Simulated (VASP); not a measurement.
# Mg6HO6: single point with LDA

System: Mg6HO6, a slab with vacuum.

```
CELL_PARAMETERS angstrom
6.03374 0.00000 0.00000
3.01687 5.22537 0.00000
0.00000 0.00000 18.15816
ATOMIC_POSITIONS crystal
Mg 0.00000 0.00000 0.05507
Mg 0.00000 0.50000 0.05507
Mg 0.50000 0.00000 0.05507
Mg 0.50000 0.50000 0.05507
Mg 0.66546 0.66902 0.19676
Mg 0.66750 0.16500 0.19522
Mg 0.16552 0.66902 0.19676
Mg 0.16747 0.16508 0.19522
Mg 0.33371 0.33260 0.32649
Mg 0.33539 0.82915 0.33172
Mg 0.83364 0.33259 0.32648
Mg 0.83549 0.82897 0.33165
O 0.33333 0.83333 0.12290
O 0.33333 0.33333 0.12290
O 0.83333 0.83333 0.12290
O 0.83333 0.33333 0.12290
O 0.00132 0.49738 0.25100
O 0.99824 0.00358 0.25247
O 0.50135 0.49730 0.25102
O 0.49820 0.00358 0.25248
O 0.66677 0.16638 0.37743
O 0.67164 0.65663 0.37560
O 0.16667 0.16659 0.37745
O 0.17166 0.65662 0.37558
H 0.15556 0.18883 0.43035
H 0.65619 0.18757 0.43036
```

```
Program                : VASP 6.6.1
Task                   : single point
Functional             : LDA
Potentials or basis    : VASP PAW LDA potentials, release 64 (Mg, O, H)
Cutoff                 : 520 eV
k mesh                 : 2 × 2 × 1
Occupations            : gaussian, width 0.02 eV
Spin                   : no spin polarisation
Dipole correction      : no
Further INCAR settings : LREAL = Auto; ALGO = Normal; EDIFF = 1e-06; NBANDS = 68
```

| Property | Result |
| --- | --- |
| Largest force | 1.739 eV/Å |
| Band gap on the k mesh | zero (bands 49 and 50 overlap by 0.04 eV) |

Forces in eV/Å, atoms in the order of the input:
```
Mg   0.000 -0.033  1.667
Mg   0.000  0.035  1.738
Mg   0.000 -0.033  1.667
Mg   0.000  0.035  1.738
Mg   0.000  0.000 -0.031
Mg   0.000  0.003 -0.031
Mg   0.000  0.000 -0.031
Mg   0.000  0.001 -0.031
Mg   0.000 -0.039 -0.062
Mg   0.002  0.034 -0.074
Mg   0.000 -0.036 -0.061
Mg  -0.001  0.035 -0.074
O    0.000  0.015 -1.543
O    0.000 -0.016 -1.694
O    0.000  0.016 -1.543
O    0.000 -0.016 -1.694
O    0.000  0.004  0.031
O   -0.001 -0.001  0.028
O    0.000  0.003  0.030
O    0.000 -0.002  0.027
O    0.000 -0.022 -0.196
O    0.001 -0.003 -0.005
O    0.001 -0.021 -0.196
O    0.000 -0.002 -0.003
H    0.000  0.020  0.171
H    0.000  0.022  0.171
```

Levels at points of the mesh, in eV from the Fermi level:
| k point | band 46 | band 47 | band 48 | band 49 | band 50 | band 51 | band 52 | band 53 | band 54 | band 55 |
| --- | --- | --- | --- | --- | --- | --- | --- | --- | --- | --- |
| (0.00, 0.00, 0.00) | -0.20 | -0.14 | -0.05 | 0.04 | 2.34 | 2.34 | 2.34 | 3.36 | 3.36 | 3.36 |
| (0.50, 0.00, 0.00) | -0.26 | -0.15 | -0.15 | -0.01 | 0.00 | 1.77 | 1.77 | 5.12 | 5.12 | 5.59 |
| (0.50, 0.50, 0.00) | -0.26 | -0.15 | -0.15 | 0.00 | 0.00 | 1.77 | 1.77 | 5.12 | 5.12 | 5.59 |
| (0.00, 0.50, 0.00) | -0.21 | -0.10 | -0.02 | -0.02 | -0.01 | 1.77 | 1.77 | 5.12 | 5.13 | 5.59 |

Run time: 4.3 min on 1 thread of Intel(R) Xeon(R) 6975P-C (Granite Rapids) (shared host), peak memory 0.52 GiB.

Caveat: the k points lie up to 0.60 Å⁻¹ apart; there is no dipole correction, which matters where the two faces differ.
